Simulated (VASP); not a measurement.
CoSn3, 4 atoms in the cell. It takes space group Fm-3m (No. 225, cubic). Conventional cell: a = 7.202 Å, b = 7.202 Å, c = 7.202 Å, α = 90.00°, β = 90.00°, γ = 90.00°. Sn (site symmetry -43m) has 10 Sn at 3.12 to 3.60 Å and 4 Co at 3.12 Å within 4.1 Å. Within 4.1 Å of Sn (site symmetry m-3m) lie 8 Sn at 3.12 Å and 6 Co at 3.60 Å. Within 4.1 Å of Co (site symmetry m-3m) lie 14 Sn at 3.12 to 3.60 Å. 

* Program: VASP 6.6.1
* Task: single point
* Functional: r2SCAN
* Potentials or basis: VASP PAW PBE potentials, release 64 (Sn_d, Co)
* Cutoff: 520 eV
* k mesh: 10 × 10 × 10
* Occupations: gaussian, width 0.1 eV
* Spin: collinear spin
* Starting moments: [-0.22, -0.22, -0.09, 1.51] μB
* Fixed moment: 0.38 μB
* Dipole correction: no
* Further INCAR settings: ALGO = Normal; EDIFF = 1e-06; NBANDS = 38

Potentials or basis: VASP PAW PBE potentials, release 64 (Sn_d, Co).

The run is started by

```sh
$ cat potpaw_PBE.64/Sn_d/POTCAR potpaw_PBE.64/Co/POTCAR > POTCAR
$ cp INCAR.step1 INCAR
$ mpirun -np 1 vasp_std > vasp.out
$ cp INCAR.step2 INCAR
$ mpirun -np 1 vasp_std > vasp.out
```

Hardware: 1 thread of Intel(R) Xeon(R) 6975P-C (Granite Rapids) (shared host).

Task: How long does it take, and how much memory?

Result: Wall time 10 min on 1 thread of Intel(R) Xeon(R) 6975P-C (Granite Rapids) (shared host), peak memory 0.48 GiB. Counts: k points 47.
